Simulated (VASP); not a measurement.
# AlGaN2 (an interface model) in VASP: further runs, part 2 of 2

VASP 6.6.1.

## Step 3: Single point, PBEsol

This run uses another cell than the first one, of 10.78 Å³/atom.

INCAR

```
SYSTEM = AlGaN2
PREC = Accurate
ENCUT = 520
EDIFF = 1E-6
ISMEAR = -1
SIGMA = 0.05
LREAL = .FALSE.
LASPH = .TRUE.
NELM = 120
ALGO = Normal
ISIF = 2
LWAVE = .FALSE.
LCHARG = .FALSE.
GGA = PS
NBANDS = 81
GGA_COMPAT = .FALSE.
```

KPOINTS

```
Automatic mesh
0
G
  6 6 1
  0 0 0
```

POSCAR

```
AlGaN2
1.0
    2.1888610000      2.1888610000      0.0000000000
   -2.1888610000      2.1888610000      0.0000000000
    0.0000000000      0.0000000000     22.4926376231
Ga Al N
5 5 10
Direct
    0.0000000000      0.0000000000      0.0003130000
    0.0000000000      0.0000000000      0.2058390000
    0.0000000000      0.0000000000      0.4114060000
    0.5000000000      0.5000000000      0.1030900000
    0.5000000000      0.5000000000      0.3085960000
    0.0000000000      0.0000000000      0.6085930000
    0.0000000000      0.0000000000      0.8032190000
    0.5000000000      0.5000000000      0.5113430000
    0.5000000000      0.5000000000      0.7059110000
    0.5000000000      0.5000000000      0.9004300000
    0.5000000000      0.0000000000      0.0517330000
    0.5000000000      0.0000000000      0.2572190000
    0.5000000000      0.0000000000      0.4632750000
    0.5000000000      0.0000000000      0.6572560000
    0.5000000000      0.0000000000      0.8518710000
    0.0000000000      0.5000000000      0.1544630000
    0.0000000000      0.5000000000      0.3599680000
    0.0000000000      0.5000000000      0.5599270000
    0.0000000000      0.5000000000      0.7545670000
    0.0000000000      0.5000000000      0.9484810000
```

Potentials or basis: VASP PAW PBE potentials, release 64 (Ga_d, Al, N).

On the command line:

```bash
> cat potpaw_PBE.64/Ga_d/POTCAR potpaw_PBE.64/Al/POTCAR potpaw_PBE.64/N/POTCAR > POTCAR
> mpirun -np 1 vasp_std > vasp.out
```

OUTCAR:

```text
SYSTEM = AlGaN2
   PREC = Accurate
   ENCUT = 520
   EDIFF = 1E-6
   ISMEAR = -1
   LREAL = .FALSE.
   LASPH = .TRUE.
   NELM = 120
   ISIF = 2
   GGA = PS

 ion  position               nearest neighbor table
   1  0.000  0.000  0.000-  11 1.93  11 1.93  20 1.94  20 1.94  10 3.14  10 3.14  10 3.14  10 3.14

   2  0.000  0.000  0.206-  16 1.93  16 1.93  12 1.93  12 1.93
   3  0.000  0.000  0.411-  17 1.93  17 1.93  13 1.94  13 1.94   8 3.14   8 3.14   8 3.14   8 3.14

   4  0.500  0.500  0.103-  11 1.93  11 1.93  16 1.93  16 1.93
   5  0.500  0.500  0.309-  17 1.93  17 1.93  12 1.93  12 1.93
   6  0.000  0.000  0.609-  14 1.90  14 1.90  18 1.90  18 1.90   8 3.09   8 3.09   8 3.09   8 3.09
                             9 3.10   9 3.10   9 3.10   9 3.10
   7  0.000  0.000  0.803-  19 1.90  19 1.90  15 1.90  15 1.90  10 3.09  10 3.09  10 3.09  10 3.09
                             9 3.10   9 3.10   9 3.10   9 3.10
   8  0.500  0.500  0.511-  13 1.89  13 1.89  18 1.89  18 1.89   6 3.09   6 3.09   6 3.09   6 3.09
                             3 3.14   3 3.14   3 3.14   3 3.14
   9  0.500  0.500  0.706-  14 1.90  14 1.90  19 1.90  19 1.90   7 3.10   7 3.10   7 3.10   7 3.10
                             6 3.10   6 3.10   6 3.10   6 3.10
  10  0.500  0.500  0.900-  20 1.89  20 1.89  15 1.89  15 1.89   7 3.09   7 3.09   7 3.09   7 3.09
                             1 3.14   1 3.14   1 3.14   1 3.14
  11  0.500  0.000  0.052-   4 1.93   4 1.93   1 1.93   1 1.93
  12  0.500  0.000  0.257-   5 1.93   5 1.93   2 1.93   2 1.93
  13  0.500  0.000  0.463-   8 1.89   8 1.89   3 1.94   3 1.94
  14  0.500  0.000  0.657-   9 1.90   9 1.90   6 1.90   6 1.90
  15  0.500  0.000  0.852-  10 1.89  10 1.89   7 1.90   7 1.90
  16  0.000  0.500  0.154-   4 1.93   4 1.93   2 1.93   2 1.93
  17  0.000  0.500  0.360-   5 1.93   5 1.93   3 1.93   3 1.93
  18  0.000  0.500  0.560-   8 1.89   8 1.89   6 1.90   6 1.90
  19  0.000  0.500  0.755-   7 1.90   7 1.90   9 1.90   9 1.90
  20  0.000  0.500  0.948-  10 1.89  10 1.89   1 1.94   1 1.94

  LATTYP: Found a simple tetragonal cell.
 ALAT       =     3.0955169123
 C/A-ratio  =     7.2661976206

  Lattice vectors:

 A1 = (   2.1888610000,   2.1888610000,   0.0000000000)
 A2 = (  -2.1888610000,   2.1888610000,   0.0000000000)
 A3 = (   0.0000000000,   0.0000000000,  22.4926376231)

Analysis of symmetry for initial positions (statically):
=====================================================================
 Subroutine PRICEL returns:
 Original cell was already a primitive cell.

 Routine SETGRP: Setting up the symmetry group for a
 simple tetragonal supercell.

 Subroutine GETGRP returns: Found  4 space group operations
 (whereof  4 operations were pure point group operations)
 out of a pool of 16 trial point group operations.

The static configuration has the point symmetry C_2v.

Analysis of symmetry for dynamics (positions and initial velocities):
=====================================================================
 Subroutine PRICEL returns:
 Original cell was already a primitive cell.

 Routine SETGRP: Setting up the symmetry group for a
 simple tetragonal supercell.

 Subroutine GETGRP returns: Found  4 space group operations
 (whereof  4 operations were pure point group operations)
 out of a pool of 16 trial point group operations.

The dynamic configuration has the point symmetry C_2v.

 Subroutine INISYM returns: Found  4 space group operations
 (whereof  4 operations are pure point group operations),
 and found     1 'primitive' translations

[... 102 lines left out ...]
  0.500000  0.500000  0.000000      1.000000
   k-points           NKPTS =     16   k-points in BZ     NKDIM =     16   number of bands    NBANDS=     81
   number of dos      NEDOS =    301   number of ions     NIONS =     20
   total plane-waves  NPLWV =  96768
   dimension x,y,z NGX =    24 NGY =   24 NGZ =  168
   dimension x,y,z NGXF=    48 NGYF=   48 NGZF=  336
   ions per type =               5   5  10
   NGX,Y,Z   is equivalent  to a cutoff of  12.89, 12.89, 12.42 a.u.
   NGXF,Y,Z  is equivalent  to a cutoff of  25.78, 25.78, 24.83 a.u.
 SYSTEM =  AlGaN2
   PREC   = accura    normal or accurate (medium, high low for compatibility)
   ISTART =      0    job   : 0-new  1-cont  2-samecut
   ICHARG =      2    charge: 1-file 2-atom 10-const
   ISPIN  =      1    spin polarized calculation?
   LNONCOLLINEAR =      F non collinear calculations
   LSORBIT =      F    spin-orbit coupling
   LASPH  =      T    aspherical Exc in radial PAW
   ENCUT  =  520.0 eV  38.22 Ry    6.18 a.u.   5.76  5.76 41.82*2*pi/ulx,y,z
   NELM   =    120;   NELMIN=  2; NELMDL= -5     # of ELM steps
   EDIFF  = 0.1E-05   stopping-criterion for ELM
   LREAL  =      F    real-space projection
   EDIFFG = 0.1E-04   stopping-criterion for IOM
   NSW    =      0    number of steps for IOM
   IBRION =     -1    ionic relax: 0-MD 1-quasi-New 2-CG
   NFREE  =      0    steps in history (QN), initial steepest desc. (CG)
   ISIF   =      2    stress and relaxation
   ISYM   =      2    0-nonsym 1-usesym 2-fastsym
   POTIM  = 0.5000    time-step for ionic-motion
   TEBEG  =    0.0;   TEEND  =   0.0 temperature during run
   PSTRESS=    0.0 pullay stress
   NELECT =     130.0000    total number of electrons
   NUPDOWN=      -1.0000    fix difference up-down
   EMIN   =  10.00;   EMAX   =-10.00  energy-range for DOS
   EFERMI =   0.00;   METHOD = LEGACY
   ISMEAR =    -1;   SIGMA  =   0.05  broadening in eV -4-tet -1-fermi 0-gaus
   EFERMI_NEDOS =   21; number of points for ismear=-14 and -15
   IALGO  =     38    algorithm
   IMIX   =      4    mixing-type and parameters
     AMIX     =   0.40;   BMIX     =  1.00
     AMIX_MAG =   1.60;   BMIX_MAG =  1.00
  volume/ion in A,a.u.               =      10.78        72.72
  Fermi-wavevector in a.u.,A,eV,Ry     =   1.383207  2.613881 26.031487  1.913260
  Thomas-Fermi vector in A             =   2.507826
   LORBIT       =      0    0 simple, 1 ext, 2 COOP (PROOUT), +10 PAW based schemes
   GGA     = PS    functional components
   LHFCALC =     F    Hartree Fock is set to
   AEXX    =    0.0000 exact exchange contribution
   IVDW    =     0    specifies the selected vdW correction
   LEPSILON=     F    determine dielectric tensor
   LRPA    =     F    only Hartree local field effects (RPA)
 non-spin polarized calculation
  energy-cutoff  :      520.00
  volume of cell :      215.53
 maximum number of plane-waves:      5832
   NGX = 11   NGY = 11   NGZ = 83

 number of electron     129.9999991 magnetization

 Free energy of the ion-electron system (eV)
  ---------------------------------------------------
  ext. energy  EPLUGINS =         0.00000000
  ---------------------------------------------------
  free energy    TOTEN  =      -143.51885246 eV

  energy without entropy =     -143.51885246  energy(sigma->0) =     -143.51885246

 E-fermi :   7.1344     XC(G=0): -11.6062

 val. band max:        5.9983133196   @ k =   0.0000   0.0000   0.0000
 cond. band min:       8.3586453068   @ k =   0.0000   0.0000   0.0000
 fundamental gap:      2.3603319871
 Fermi energy:         7.1343930842

 k-point     1 :       0.0000    0.0000    0.0000
  band No.  band energies     occupation
      1     -10.0671      2.00000
      2      -9.8353      2.00000
      3      -9.6541      2.00000
      4      -9.3342      2.00000
      5      -9.3235      2.00000
      6      -8.9683      2.00000
[... 1269 lines left out ...]
     76      12.5672      0.00000
     77      12.8601      0.00000
 [bands above 77 left out]

------------------------ aborting loop because EDIFF is reached ----------------------------------------

  FORCE on cell =-STRESS in cart. coord.  units (eV):
  Direction    XX          YY          ZZ          XY          YZ          ZX
  --------------------------------------------------------------------------------------
  -------------------------------------------------------------------------------------
  Total        5.2529452      5.2529452     -0.1617220     -0.0046859      0.0000000      0.0000000
  in kB       39.0487113     39.0487113     -1.2021897     -0.0348332      0.0000000      0.0000000
  external PRESSURE =      25.6317443 kB  Pullay stress =       0.0000000 kB

 VOLUME and BASIS-vectors are now :
 -----------------------------------------------------------------------------
  energy-cutoff  :      520.00
  volume of cell :      215.53
      direct lattice vectors                 reciprocal lattice vectors
     2.188861000  2.188861000  0.000000000     0.228429306  0.228429306  0.000000000
    -2.188861000  2.188861000  0.000000000    -0.228429306  0.228429306  0.000000000
     0.000000000  0.000000000 22.492637623     0.000000000  0.000000000  0.044458992

 POSITION                                       TOTAL-FORCE (eV/Angst)
 -----------------------------------------------------------------------------------
      0.00000      0.00000      0.00704        -0.000000      0.000000     -0.001268
      0.00000      0.00000      4.62986         0.000000      0.000000      0.000281
      0.00000      0.00000      9.25361         0.000000      0.000000      0.004583
      0.00000      2.18886      2.31877         0.000000      0.000000      0.002101
      0.00000      2.18886      6.94114        -0.000000     -0.000000      0.002772
      0.00000      0.00000     13.68886         0.000000      0.000000     -0.000700
[... 12 lines left out ...]
     -1.09443      1.09443     16.97220         0.000000      0.000000     -0.001503
     -1.09443      1.09443     21.33384         0.000000      0.000000      0.006054
 -----------------------------------------------------------------------------------
    total drift:                               -0.000000      0.000000     -0.000714

  FREE ENERGIE OF THE ION-ELECTRON SYSTEM (eV)
  ---------------------------------------------------
  free  energy   TOTEN  =      -143.5188524559 eV

  energy  without entropy=     -143.5188524559  energy(sigma->0) =     -143.51885246
```

Run time: 11 min. Hardware: 1 thread of Oxide Virtual Turin-like, shared host; peak memory 0.36 GiB.

What came out:

```
Free energy            : -143.5189 eV
Pressure               : 2.6 GPa
Largest force          : 0.011 eV/Å
Band gap on the k mesh : 2.36 eV
```

Forces in eV/Å, atoms in the order of the input:
```
Ga   0.000  0.000 -0.001
Ga   0.000  0.000  0.000
Ga   0.000  0.000  0.005
Ga   0.000  0.000  0.002
Ga   0.000  0.000  0.003
Al   0.000  0.000 -0.001
Al   0.000  0.000 -0.002
Al   0.000  0.000  0.001
Al   0.000  0.000 -0.001
Al   0.000  0.000  0.000
N    0.000  0.000  0.004
N    0.000  0.000  0.001
N    0.000  0.000 -0.011
N    0.000  0.000 -0.001
N    0.000  0.000 -0.002
N    0.000  0.000  0.000
N    0.000  0.000 -0.002
N    0.000  0.000  0.000
N    0.000  0.000 -0.002
N    0.000  0.000  0.006
```

Stress tensor (GPa, compression positive):
```
 3.90  0.00  0.00
 0.00  3.90  0.00
 0.00  0.00 -0.12
```

Caveat: the PAW data sets were made with another functional, which shifts forces and pressure a little.
